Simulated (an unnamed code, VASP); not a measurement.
# One calculation of Cd2Cu2O, two programs

File INCAR:

```
SYSTEM = Cd2Cu2O
PREC = Accurate
ENCUT = 600
EDIFF = 1E-6
ISMEAR = 0
SIGMA = 0.1
LREAL = .False.
LASPH = .True.
NELM = 100
ALGO = Normal
ISIF = 3
LWAVE = .False.
LCHARG = .False.
GGA = PE
IBRION = 2
NSW = 100
EDIFFG = -0.01
```

Contents of KPOINTS:

```
Automatic mesh
0
Gamma
  12 12 4
  0 0 0
```

Contents of POSCAR:

```
Cd2Cu2O
1.0
    3.1675680551      0.0000000000      0.0000000000
   -1.5837840275      2.7431944039      0.0000000000
    0.0000000000      0.0000000000      8.7590833818
Cd Cu O
2 2 1
Direct
    0.3333333333      0.6666666667      0.1709330861
    0.6666666667      0.3333333333      0.8290669139
    0.6666666667      0.3333333333      0.4026705298
    0.3333333333      0.6666666667      0.5973294702
    0.0000000000      0.0000000000      0.0000000000
```

Input for the unnamed code:

```yaml
crystal:
  lattice:
    - [3.1675680551, 0.0, 0.0]
    - [-1.5837840275, 2.7431944039, 0.0]
    - [0.0, 0.0, 8.7590833818]
  atoms:
    - { symbol: Cd, position: [0.3333333333, 0.6666666667, 0.1709330861] }
    - { symbol: Cd, position: [0.6666666667, 0.3333333333, 0.8290669139] }
    - { symbol: Cu, position: [0.6666666667, 0.3333333333, 0.4026705298] }
    - { symbol: Cu, position: [0.3333333333, 0.6666666667, 0.5973294702] }
    - { symbol: O, position: [0.0, 0.0, 0.0] }
basis:
  ecutwfc: 420
kpoints:
  mp_grid: { grid: [12, 12, 4] }
hamiltonian:
  xc: pbe
scf:
  occupations: { method: gaussian, width: 0.1 }
output:
  forces: true
  stress: true
  eigenvalues: true
relax:
  adjacent_minimum: "off"
  f_tol: 0.01
  max_steps: 80
  cell: { stress_tol: 0.05 }
```

Alike in both runs: task relaxation of cell and atoms; functional PBE; k mesh 12 × 12 × 4; occupations gaussian, width 0.1 eV; no spin polarisation.

|  | VASP | unnamed code |
| --- | --- | --- |
| version | VASP 6.6.1 | unnamed code |
| potentials or method | VASP PAW PBE potentials, release 64 (Cd, Cu, O) | scalar-relativistic, plane waves, PAW |
| plane-wave cutoff (eV) | 600 | 420 |
| valence electrons in the cell | 52 | 84 |

|  | VASP | unnamed code | unnamed code less VASP |
| --- | --- | --- | --- |
| gap on the k mesh at the Fermi level, each at its own relaxed structure (eV) | none | none | - |
| relaxed volume (Å³/atom) | 15.32 | 15.19 | -0.133 |
| relaxed length of the cell vector where the two differ most in proportion (Å) | 3.192 | 3.174 | -0.0178 |

A gap of «none» marks a metal or a gap that the smearing closes. VASP's potentials hold 52 valence electrons a cell and the unnamed code's 84, so a difference there can come from the potentials and not from the codes.

Time and hardware:

|  | unnamed code | VASP |
| --- | --- | --- |
| wall time | 72 s | not given |
| run on | 1 thread | 1 core |
| processor | Arm Neoverse V2 | Intel Xeon 6975P-C (Granite Rapids) |
| launch command | `dft run input.yaml --threads 1 --pin off --max-ram 2560MiB --backend cpu --events-out ev --progress --plain --runs-dir out` | `mpirun -np 1 vasp_std > vasp.out` |

Each time is that of a single run on a host shared with other jobs, which can slow it. The unnamed code's time covers its whole relaxation, of 5 steps. The unnamed code was a development build.
